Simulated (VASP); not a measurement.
Here is a VASP 6.6.1 calculation.

INCAR

```
SYSTEM = ZrB2
PREC = Accurate ; ENCUT = 500
EDIFF = 1E-6 ; ISMEAR = 0
SIGMA = 0.1 ; LREAL = .False.
LASPH = .True. ; NELM = 120
ALGO = Normal ; ISIF = 2
LWAVE = .False. ; LCHARG = .True.
GGA = CA ; LELF = .True.
LVHAR = .True. ; NBANDS = 16
GGA_COMPAT = .False.
```

Contents of KPOINTS:

```
regular mesh
0
Gamma
  8 8 6
  0 0 0
```

The input POSCAR:

```
ZrB2
1.0
    3.1700000000      0.0000000000      0.0000000000
   -1.5850000000      2.7453005300      0.0000000000
    0.0000000000      0.0000000000      3.5330000000
Zr B
1 2
Direct
    0.0000000000      0.0000000000      0.0000000000
    0.3333333333      0.6666666667      0.5000000000
    0.6666666667      0.3333333333      0.5000000000
```

Potentials or basis: VASP PAW LDA potentials, release 64 (Zr_sv, B).

Launch:

```console
$ cat potpaw_LDA.64/Zr_sv/POTCAR potpaw_LDA.64/B/POTCAR > POTCAR
$ mpirun -np 1 vasp_std > vasp.out
```

Question: What does it give for the pressure?

Answer: -8.3 GPa.

Question: Predict the band gap on the k mesh.

Answer: Zero (band 9 reaches 11.21 eV, above the bottom of band 10 at 10.67 eV).

Stress tensor (GPa, compression positive):
```
-8.47  0.00  0.00
 0.00 -8.47  0.00
 0.00  0.00 -8.05
```

Timing: the LDA single point behind this (3 atoms in its input) took 9.1 s on one MPI rank of AMD EPYC 9R45 (Zen 5). The host was shared, so the time is rough.
